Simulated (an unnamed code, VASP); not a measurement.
**One calculation of InAs, two programs**

```
CELL_PARAMETERS angstrom
0.00000 2.92798 2.92798
2.92798 0.00000 2.92798
2.92798 2.92798 0.00000
ATOMIC_POSITIONS crystal
In 0.00000 0.00000 0.00000
As 0.50000 0.50000 0.50000
```

Alike in both runs: task single point; functional PBE; k mesh 6 × 6 × 6; occupations gaussian, width 0.1 eV; no spin polarisation.

```csv
,VASP,unnamed code
version,VASP 6.6.1,unnamed code
potentials or method,"VASP PAW PBE potentials, release 64 (In_d, As)","scalar-relativistic, plane waves, PAW"
plane-wave cutoff (eV),500,420
valence electrons in the cell,18,28
```

|  | VASP | unnamed code | unnamed code less VASP |
| --- | --- | --- | --- |
| gap on the k mesh at the Fermi level (eV) | none | none | - |
| pressure (GPa) | -2.9 | -2.9 | -0.02 |

A gap of «none» marks a metal or a gap that the smearing closes. The functional is the same, so the differences come from potentials, cutoffs and numerics. VASP's potentials hold 18 valence electrons a cell and the unnamed code's 28, so a difference there can come from the potentials and not from the codes.
